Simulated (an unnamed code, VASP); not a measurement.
**Al2H3Rh: VASP beside the unnamed code**

```
CELL_PARAMETERS angstrom
3.16450 -2.92933 0.00000
3.16450 2.92933 0.00000
0.00000 0.00000 2.99284
ATOMIC_POSITIONS crystal
Al 0.00000 0.50000 0.50000
Al 0.50000 0.00000 0.50000
H 0.21828 0.78172 0.00000
H 0.78172 0.21828 0.00000
H 0.00000 0.00000 0.50000
Rh 0.50000 0.50000 0.00000
```

Change from the starting cell: species swapped into the LaNi3Rh2 type (Cmmm, No. 65).

Alike in both runs: functional PBE; k mesh 4 × 4 × 6; occupations gaussian, width 0.1 eV; no spin polarisation.

The unnamed code relaxed the structure, and its values are those at the end. VASP's run is a single point on that final structure, the one shown.

|  | VASP | unnamed code |
| --- | --- | --- |
| version | VASP 6.6.1 | unnamed code |
| potentials or method | VASP PAW PBE potentials, release 64 (Al, H, Rh_pv) | scalar-relativistic, plane waves, PAW |
| plane-wave cutoff (eV) | 520 | 420 |
| valence electrons in the cell | 24 | 26 |

VASP gave:

- gap on the k mesh at the Fermi level (eV): none
- pressure (GPa): -0.1
- rms of the force components (eV/Å): 0.002

Which values does the unnamed code return?

gap on the k mesh at the Fermi level (eV): none; pressure (GPa): -0.1; rms of the force components (eV/Å): 0.005.

A gap of «none» marks a metal or a gap that the smearing closes. VASP's potentials hold 24 valence electrons a cell and the unnamed code's 26, so a difference there can come from the potentials and not from the codes.

The k mesh is coarse, so the values compare programs but aren't converged.

Run times:

|  | VASP | unnamed code |
| --- | --- | --- |
| wall time | not given | 72 s |
| run on | 1 core | 1 thread |
| processor | Intel Xeon 6975P-C (Granite Rapids) | Intel Xeon at 2.5 GHz (Skylake/Cascade Lake) |
| launch command | `mpirun -np 1 vasp_std > vasp.out` | `dft run input.yaml --threads 1 --pin off --max-ram 2560MiB --backend cpu --events-out ev --progress --plain --runs-dir out` |

Each time is that of a single run on a shared host, so it is rough. The unnamed code's time covers its whole relaxation, of 13 steps. The unnamed code was a development build. These times show the scale of the cost.
